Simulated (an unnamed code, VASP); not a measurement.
**Sn2TeSe in VASP and in the unnamed code**

File POSCAR:

```
Sn2TeSe
1.0
    2.1690524113      1.2523029935      7.0522356966
   -2.1690524113      1.2523029935      7.0522356966
    0.0000000000     -2.5046059872      7.0522356966
Se Te Sn
1 1 2
Direct
    1.0000000000      0.0000000000      0.0000000000
    0.5000000000      0.5000000000      0.5000000000
    0.2555289085      0.2555289085      0.2555289085
    0.7444710915      0.7444710915      0.7444710915
```

INCAR.step1

```
SYSTEM = Sn2TeSe
ALGO = Normal
EDIFF = 1E-4
ENCUT = 520
GGA = PE
ISMEAR = -1
LASPH = .True.
LCHARG = .False.
LREAL = .False.
LWAVE = .True.
NBANDS = 28
NELM = 80
PREC = Accurate
SIGMA = 0.02
```

File INCAR.step2:

```
SYSTEM = Sn2TeSe
ALGO = Normal
EDIFF = 1E-6
ENCUT = 520
ISIF = 2
ISMEAR = -1
ISTART = 1
LASPH = .True.
LCHARG = .True.
LELF = .True.
LMIXTAU = .True.
LREAL = .False.
LVHAR = .True.
LWAVE = .False.
METAGGA = R2SCAN
NBANDS = 28
NELM = 80
PREC = Accurate
SIGMA = 0.02
```

Contents of KPOINTS:

```
k-points
0
Gamma
  6 6 6
  0 0 0
```

Input for the unnamed code:

```yaml
crystal:
  lattice:
    - [2.1690524113, 1.2523029935, 7.0522356966]
    - [-2.1690524113, 1.2523029935, 7.0522356966]
    - [0.0, -2.5046059872, 7.0522356966]
  atoms:
    - { symbol: Se, position: [1.0, 0.0, 0.0] }
    - { symbol: Te, position: [0.5, 0.5, 0.5] }
    - { symbol: Sn, position: [0.2555289085, 0.2555289085, 0.2555289085] }
    - { symbol: Sn, position: [0.7444710915, 0.7444710915, 0.7444710915] }
kpoints:
  mp_grid: { grid: [6, 6, 6] }
hamiltonian:
  xc: r2scan
scf:
  occupations: { method: fermi_dirac, width: 0.02 }
  n_extra_bands: 5
output:
  forces: true
  stress: true
  eigenvalues: true
```

Alike in both runs: task single point; functional r2SCAN; k mesh 6 × 6 × 6; occupations fermi-dirac, width 0.02 eV; no spin polarisation.

|  | VASP | unnamed code |
| --- | --- | --- |
| version | VASP 6.6.1 | unnamed code |
| potentials or method | VASP PAW PBE potentials, release 64 (Se, Te, Sn_d) | plane waves, PAW |
| plane-wave cutoff (eV) | 520 | 500 |
| valence electrons in the cell | 40 | 60 |

The unnamed code gave:

* pressure (GPa): 1.6
* rms of the force components (eV/Å): 0.005

Task: What did VASP give for the same quantities?

Result: Pressure (GPa): 1.6; rms of the force components (eV/Å): 0.006.

VASP's potentials were made for PBE, not for r2SCAN. Atom by atom the forces differ by 0.001 eV/Å (rms over components). VASP's potentials hold 40 valence electrons a cell and the unnamed code's 60, so a difference there can come from the potentials and not from the codes.

Spin-orbit coupling is off throughout.

Cost of the runs:

|  | VASP | unnamed code |
| --- | --- | --- |
| wall time | not given | 6 s |
| run on | 1 core | 2 threads |
| processor | Intel Xeon 6975P-C (Granite Rapids) | Intel Xeon Platinum 8488C (Sapphire Rapids) |
| launch command | `mpirun -np 1 vasp_std > vasp.out` | `dft run input.yaml --threads 2 --pin off --max-ram 2764MiB --backend cpu --events-out ev --progress --plain --runs-dir out` |

Each run was timed once on a host shared with other jobs, which can slow it. A run may also have computed things that aren't shown. The unnamed code was a development build. These times show the scale of the cost.
